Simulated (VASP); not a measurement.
# Al5Co3Ru2 in VASP: notebook, part 2 of 2

VASP 6.6.1.

### 4 Single point, PBE, collinear spin, ferromagnetic start

This run uses another cell than the first one, of 13.62 Å³/atom.

INCAR reads:

```
PREC = Accurate
ENCUT = 600
EDIFF = 1E-6
ISMEAR = 0
SIGMA = 0.1
LREAL = F
LASPH = T
NELM = 200
ALGO = Normal
ISIF = 2
LWAVE = F
LCHARG = F
ISPIN = 2
MAGMOM = 0 0 0 0 0 3 3 3 0 0
LORBIT = 11
LMAXMIX = 4
GGA = PE
NBANDS = 50
GGA_COMPAT = F
```

KPOINTS reads:

```
Automatic mesh
0
Gamma
  6 6 1
```

POSCAR reads:

```
Al5Co3Ru2
1.0
    3.0090904900      0.0000000000      0.0000000000
    0.0000000000      3.0090904900      0.0000000000
    0.0000000000      0.0000000000     15.0454524700
Al Co Ru
5 3 2
Direct
    0.0000000000      0.0000000000      0.6000000000
    0.0000000000      0.0000000000      0.8000000000
    0.0000000000      0.0000000000      0.0000000000
    0.0000000000      0.0000000000      0.2000000000
    0.0000000000      0.0000000000      0.4000000000
    0.5000000000      0.5000000000      0.9000000000
    0.5000000000      0.5000000000      0.1000000000
    0.5000000000      0.5000000000      0.5000000000
    0.5000000000      0.5000000000      0.7000000000
    0.5000000000      0.5000000000      0.3000000000
```

Potentials or basis: VASP PAW PBE potentials, release 64 (Al, Co, Ru_pv).

The run is started by

```sh
cat potpaw_PBE.64/Al/POTCAR potpaw_PBE.64/Co/POTCAR potpaw_PBE.64/Ru_pv/POTCAR > POTCAR
mpirun -np 1 vasp_std > vasp.out
```

OUTCAR:

```text
PREC = Accurate
   ENCUT = 600
   EDIFF = 1E-6
   ISMEAR = 0
   LREAL = F
   LASPH = T
   NELM = 200
   ISIF = 2
   ISPIN = 2
   LORBIT = 11
   GGA = PE

 ion  position               nearest neighbor table
   1  0.000  0.000  0.600-   8 2.61   9 2.61   8 2.61   9 2.61   8 2.61   9 2.61   8 2.61   9 2.61
                             2 3.01   5 3.01
   2  0.000  0.000  0.800-   9 2.61   9 2.61   9 2.61   9 2.61   6 2.61   6 2.61   6 2.61   6 2.61
                             1 3.01   3 3.01
   3  0.000  0.000  0.000-   6 2.61   7 2.61   6 2.61   7 2.61   6 2.61   7 2.61   6 2.61   7 2.61
                             2 3.01   4 3.01
   4  0.000  0.000  0.200-  10 2.61  10 2.61  10 2.61  10 2.61   7 2.61   7 2.61   7 2.61   7 2.61
                             5 3.01   3 3.01
   5  0.000  0.000  0.400-   8 2.61  10 2.61   8 2.61  10 2.61   8 2.61  10 2.61   8 2.61  10 2.61
                             4 3.01   1 3.01
[... 1254 lines left out ...]
 -----------------------------------------------------------------------------------
    total drift:                                0.000000     -0.000000     -0.000000

  FREE ENERGIE OF THE ION-ELECTRON SYSTEM (eV)
  ---------------------------------------------------
  free  energy   TOTEN  =       -63.7508219334 eV

  energy  without entropy=      -63.7036267072  energy(sigma->0) =      -63.72722432

 total charge

# of ion       s       p       d       tot
------------------------------------------
    1        0.385   0.384   0.000   0.769
    2        0.385   0.384   0.000   0.769
    3        0.382   0.364   0.000   0.745
    4        0.385   0.384   0.000   0.769
    5        0.385   0.384   0.000   0.769
    6        0.381   0.385   7.417   8.182
    7        0.381   0.385   7.417   8.182
    8        0.383   0.389   7.411   8.183
    9        0.326   6.227   6.211  12.764
   10        0.326   6.227   6.211  12.764
--------------------------------------------------
tot          3.717  15.514  34.666  53.897

 magnetization (x)

# of ion       s       p       d       tot
------------------------------------------
    1       -0.001  -0.002   0.000  -0.002
    2       -0.000  -0.001   0.000  -0.001
    3       -0.001  -0.002   0.000  -0.002
    4       -0.000  -0.001   0.000  -0.001
    5       -0.001  -0.002   0.000  -0.002
    6       -0.000   0.001   0.069   0.070
    7       -0.000   0.001   0.069   0.070
    8       -0.001  -0.001   0.149   0.147
    9        0.000   0.000   0.019   0.020
   10        0.000   0.000   0.019   0.020
--------------------------------------------------
tot         -0.003  -0.005   0.326   0.317
```

Wall time 6.4 min (1 thread of Oxide Virtual Turin-like, shared host); peak memory 0.34 GiB.

Results:

```yaml
Free_energy: -63.7508 eV
Pressure: -12.9 GPa
Largest_force: 0.358 eV/Å
Net_moment: 0.29 μB per cell
Site_moments: Al -0.00; Co +0.07, +0.15 (each value once); Ru +0.02 μB
Valence_electrons_inside_the_program's_atomic_spheres: Al 0.77, 0.74 (each value once); Co 8.18; Ru 12.76
```

Forces in eV/Å, atoms in the order of the input:
```
Al   0.000  0.000 -0.215
Al   0.000  0.000  0.119
Al   0.000  0.000  0.000
Al   0.000  0.000 -0.119
Al   0.000  0.000  0.215
Co   0.000  0.000  0.358
Co   0.000  0.000 -0.358
Co   0.000  0.000  0.000
Ru   0.000  0.000 -0.014
Ru   0.000  0.000  0.014
```

Caveat: the k points lie up to 0.42 Å⁻¹ apart.

### 5 Single point, PBE

INCAR reads:

```
SYSTEM = Al5Co3Ru2
PREC     = Accurate       ! precision mode
ENCUT    = 600            ! plane-wave cutoff, eV
EDIFF    = 1E-6           ! SCF threshold, eV
ISMEAR   = 0              ! smearing method
SIGMA    = 0.2            ! smearing width, eV
LREAL    = .FALSE.        ! projectors in reciprocal space
LASPH    = .TRUE.         ! aspherical terms in the spheres
NELM     = 120            ! most SCF steps
ALGO     = Normal         ! electronic algorithm
ISIF     = 2              ! what is computed and relaxed
LWAVE    = .FALSE.        ! write WAVECAR
LCHARG   = .FALSE.        ! write CHGCAR
GGA      = PE             ! functional
NBANDS   = 46             ! bands
GGA_COMPAT= .FALSE.
```

KPOINTS reads:

```
Automatic mesh
0
G
  8 8 2
  0 0 0
```

POSCAR reads:

```
Al5Co3Ru2
1.0
    2.9258916846      0.0004502079     -0.0001375570
    0.0004464254      2.9266048114     -0.0000777498
   -0.0009288895     -0.0006478694     14.5582783579
Al Co Ru
5 3 2
Direct
   -0.0000008968     -0.0001334466      0.5977734648
   -0.0000465300     -0.0000586627      0.8050104257
    0.0000287764      0.0000885011     -0.0000029597
    0.0000218811      1.0000825398      0.1949919097
    1.0000518547     -0.0000208800      0.4022258298
    0.4999314068      0.5001320472      0.9044610372
    0.4999985448      0.5001381220      0.0955334640
    0.5000336550      0.4998321182      0.5000008215
    0.4999471015      0.4999024311      0.7017276289
    0.5000342064      0.5000372299      0.2982783782
```

The run is started by

```sh
cat potpaw_PBE.64/Al/POTCAR potpaw_PBE.64/Co/POTCAR potpaw_PBE.64/Ru_pv/POTCAR > POTCAR
mpirun -np 1 vasp_std > vasp.out
```

Wall time 17 min (1 thread of Oxide Virtual Turin-like, shared host); peak memory 0.5 GiB.

The run converged. Its results:

```yaml
Free_energy: -64.4264 eV
Pressure: 0.1 GPa
Largest_force: 0.018 eV/Å
Band_gap_on_the_k_mesh: zero (bands 35 and 36 overlap by 1.79 eV)
```

Forces in eV/Å, atoms in the order of the input:
```
Al  -0.001  0.000 -0.017
Al   0.000  0.001  0.014
Al  -0.001  0.001  0.000
Al   0.000  0.000 -0.014
Al   0.000  0.000  0.018
Co   0.001 -0.002  0.008
Co   0.001 -0.001 -0.007
Co   0.000  0.002  0.000
Ru   0.001  0.000  0.006
Ru   0.000  0.000 -0.007
```

Stress tensor (GPa, compression positive):
```
 0.16 -0.04  0.01
-0.04  0.12  0.01
 0.01  0.01 -0.04
```

Levels at points of the mesh, in eV from the Fermi level:
```tsv
k point	band 33	band 34	band 35	band 36	band 37	band 38	band 39	band 40
(0.00, 0.00, 0.00)	-0.25	-0.25	0.48	0.48	0.93	1.24	2.68	3.85
(0.50, 0.00, 0.00)	-1.04	-0.68	-0.28	-0.01	0.16	0.23	0.30	2.00
(0.00, 0.50, 0.00)	-1.04	-0.68	-0.28	-0.01	0.16	0.23	0.29	1.99
(0.50, 0.50, 0.00)	0.23	0.50	0.51	1.84	1.85	2.39	2.62	2.62
(0.00, 0.00, 0.50)	-0.34	-0.34	0.48	0.48	0.93	1.40	2.12	4.91
(0.50, 0.00, 0.50)	-0.93	-0.80	-0.19	-0.06	0.13	0.25	0.30	1.82
(0.00, 0.50, 0.50)	-0.93	-0.79	-0.19	-0.06	0.13	0.25	0.29	1.82
(0.50, 0.50, 0.50)	0.44	1.32	1.32	1.76	1.76	1.84	1.85	2.39
```

Caveat: the run has no spin polarisation.

### 6 Overview

```tsv
spin	cell	k mesh	smearing	gap on the mesh (eV)	pressure (GPa)	moment (μB)	largest force (eV/Å)
off	a = 2.924, b = 2.924, c = 14.571 Å, 10 atoms, atomic positions A	8 × 8 × 2	gaussian 0.2 eV	none	0.3	-	0.04
collinear, ferromagnetic start	a = 2.916, b = 2.916, c = 14.671 Å, 10 atoms, atomic positions B	6 × 6 × 1	gaussian 0.1 eV	none	0.0	0.28	0.03
collinear, ferromagnetic start	a = 3.009, b = 3.009, c = 15.045 Å, 10 atoms, atomic positions C	6 × 6 × 1	gaussian 0.1 eV	none	-12.9	0.29	0.36
off	a = 2.926, b = 2.927, c = 14.558 Å, 10 atoms, atomic positions D	8 × 8 × 2	gaussian 0.2 eV	none	0.1	-	0.02
```

Alike in all rows: task single point; level PBE; potentials or basis VASP PAW PBE potentials, release 64 (Al, Co, Ru_pv); cutoff (eV) 600.

Caveats: some runs use coarse meshes.

Absolute energies hang on the potentials; compare differences alone.
